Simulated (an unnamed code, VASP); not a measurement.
# Bi2Se3: VASP beside the unnamed code

The input INCAR:

```
SYSTEM = Bi2Se3
  PREC = Accurate
  ENCUT = 520
  EDIFF = 1E-6
  ISMEAR = -1
  SIGMA = 0.05
  LREAL = .FALSE.
  LASPH = .TRUE.
  NELM = 60
  ALGO = Normal
  ISIF = 2
  LWAVE = .FALSE.
  LCHARG = .TRUE.
  GGA = B5
  ALDAX = 1.0
  AGGAX = 1.0
  AGGAC = 1.0
  ALDAC = 0.0
  LELF = .TRUE.
  LVHAR = .TRUE.
  NBANDS = 32
```

File KPOINTS:

```
Automatic mesh
0
G
  8 8 8
  0 0 0
```

Contents of POSCAR:

```
Bi2Se3
1.0
    2.0435033248      1.1798171946      9.4163265280
   -2.0435033248      1.1798171946      9.4163265280
    0.0000000000     -2.3596343894      9.4163265280
Bi Se
2 3
Direct
    0.5992000000      0.5992000000      0.5992000000
    0.4008000000      0.4008000000      0.4008000000
    0.7883000000      0.7883000000      0.7883000000
    0.2117000000      0.2117000000      0.2117000000
    0.0000000000      0.0000000000      0.0000000000
```

The input input.yaml:

```yaml
crystal:
  lattice:
    - [2.0435033248, 1.1798171946, 9.416326528]
    - [-2.0435033248, 1.1798171946, 9.416326528]
    - [0.0, -2.3596343894, 9.416326528]
  atoms:
    - { symbol: Bi, position: [0.5992, 0.5992, 0.5992] }
    - { symbol: Bi, position: [0.4008, 0.4008, 0.4008] }
    - { symbol: Se, position: [0.7883, 0.7883, 0.7883] }
    - { symbol: Se, position: [0.2117, 0.2117, 0.2117] }
    - { symbol: Se, position: [0.0, 0.0, 0.0] }
hamiltonian:
  xc: blyp
  pseudopotentials: { kind: paw }
kpoints:
  mp_grid: { grid: [8, 8, 8] }
scf:
  occupations: { method: fermi_dirac, width: 0.05 }
output:
  forces: true
  stress: true
  eigenvalues: true
```

Alike in both runs: task single point; functional BLYP; k mesh 8 × 8 × 8; occupations fermi-dirac, width 0.05 eV; no spin polarisation.

|  | VASP | unnamed code |
| --- | --- | --- |
| version | VASP 6.6.1 | unnamed code |
| potentials or method | VASP PAW PBE potentials, release 64 (Bi_d, Se) | unnamed-code PAW |
| plane-wave cutoff (eV) | 520 | 420 |
| valence electrons in the cell | 48 | 78 |

```tsv
	VASP	unnamed code	unnamed code less VASP
gap on the k mesh at the Fermi level (eV)	0.24	0.24	+0.004
least direct gap on the mesh (eV)	0.24	0.24	+0.004
pressure (GPa)	9.9	9.6	-0.30
traceless stress, the component that is largest in VASP (GPa)	-0.29	-0.29	+0.006
rms of the force components (eV/Å)	0.270	0.252	-0.0178
```

VASP's potentials were made for PBE, not for BLYP. Atom by atom the forces differ by 0.018 eV/Å (rms over components). VASP's potentials hold 48 valence electrons a cell and the unnamed code's 78, so a difference there can come from the potentials and not from the codes.

Neither program's run includes spin-orbit coupling.

Time and hardware:

|  | VASP | unnamed code |
| --- | --- | --- |
| wall time | not given | 5.4 s |
| run on | 1 core | 2 threads |
| processor | AMD EPYC 9R45 (Zen 5) | Intel Xeon 6975P-C (Granite Rapids) |
| launch command | `mpirun -np 1 vasp_std > vasp.out` | `dft run input.yaml --threads 2 --pin off --max-ram 5120MiB --backend cpu --events-out ev --progress --plain --runs-dir out` |

Each run was timed once on a shared host, so it is rough. A run may also have computed things that aren't shown. The unnamed code was a development build.
